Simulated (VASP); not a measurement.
Write the native input for VASP 6.6.1 that does the following.

| Property | Result |
| --- | --- |
| Task | single point |
| Functional | PBE |
| Potentials or basis | VASP PAW PBE potentials, release 64 (Si, Mo_sv) |
| Cutoff | 500 eV |
| k mesh | 4 × 4 × 3 |
| Occupations | gaussian, width 0.2 eV |
| Spin | no spin polarisation |
| Dipole correction | no |
| Further INCAR settings | ALGO = Normal; EDIFF = 1e-06; NBANDS = 48 |

The structure of Si2Mo5 lies in POSCAR:

```
Si2Mo5
1.0
    4.4474737004      0.0000000000      0.0000000000
   -2.2237368502      3.8516252072      0.0000000000
    0.0000000000      0.0000000000      7.4625719954
Si Mo
2 5
Direct
    0.0000000000      0.0000000000      0.1585965589
    0.0000000000      0.0000000000      0.8414034411
    0.3333333333      0.6666666667      0.3238586248
    0.3333333333      0.6666666667      0.6761413752
    0.6666666667      0.3333333333      0.6761413752
    0.6666666667      0.3333333333      0.3238586248
    0.0000000000      0.0000000000      0.5000000000
```

The cell was generated, and may not be a known phase.

These files were run (other wordings do the same):

INCAR

```
ALGO = Normal
EDIFF = 1E-6
ENCUT = 500
GGA = PE
GGA_COMPAT = False
ISIF = 2
ISMEAR = 0
LASPH = True
LCHARG = True
LELF = True
LREAL = False
LVHAR = True
LWAVE = False
NBANDS = 48
NELM = 120
PREC = Accurate
SIGMA = 0.2
```

KPOINTS

```
k-points
0
Gamma
  4 4 3
```

Potentials or basis: VASP PAW PBE potentials, release 64 (Si, Mo_sv).

Run with:

```bash
$ cat potpaw_PBE.64/Si/POTCAR potpaw_PBE.64/Mo_sv/POTCAR > POTCAR
$ mpirun -np 1 vasp_std > vasp.out
```

It gave:

* Pressure: 0.4 GPa
* Largest force: 0.050 eV/Å
* Band gap on the k mesh: zero (bands 39 and 40 overlap by 0.23 eV)

Caveat: the k points lie up to 0.41 Å⁻¹ apart.

Wall time 60 s on 1 thread of Intel(R) Xeon(R) Processor (Emerald Rapids) (shared host), peak memory 0.23 GiB.
